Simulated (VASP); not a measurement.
Input of a VASP 6.6.1 run:

INCAR

```
ALGO = Normal
EDIFF = 1E-7
EDIFFG = -0.01
ENCUT = 600
GGA = PE
IBRION = 2
ISIF = 3
ISMEAR = -1
ISPIN = 2
LASPH = True
LCHARG = False
LMAXMIX = 4
LORBIT = 11
LREAL = False
LWAVE = False
MAGMOM = 3
NELM = 150
NSW = 80
PREC = Accurate
SIGMA = 0.05
```

Contents of KPOINTS:

```
k-points
0
Gamma
  15 15 15
```

File POSCAR:

```
Mn
1.0
   -1.4321439648      1.4321439648      1.4321439648
    1.4321439648     -1.4321439648      1.4321439648
    1.4321439648      1.4321439648     -1.4321439648
Mn
1
Direct
    0.0000000000      0.0000000000      0.0000000000
```

Potentials or basis: VASP PAW PBE potentials, release 64 (Mn_pv).

The run is started by

```bash
$ cat potpaw_PBE.64/Mn_pv/POTCAR > POTCAR
$ mpirun -np 1 vasp_std > vasp.out
```

Estimate the site moments.

Mn +0.81 μB.

Predict the space group after relaxing (to 0.1 Å).

Im-3m (No. 229).

Predict the relaxed cell.

a = 2.420 Å, b = 2.420 Å, c = 2.420 Å, α = 109.47°, β = 109.47°, γ = 109.47°.

The path:
```tsv
step	energy change (eV)	largest force (eV/Å)	pressure (GPa)	volume (Å³)
1	0.0000	0.0000	-15.52	11.75
2	0.0397	0.0000	29.46	9.92
3	-0.0443	0.0000	-0.26	10.93
4	-0.0443	0.0000	0.05	10.91
```

Run time: the PBE cell relaxation behind this took 48 s of wall time on one MPI rank of Intel Xeon 6975P-C (Granite Rapids). The host was shared with other jobs, which can slow a run.
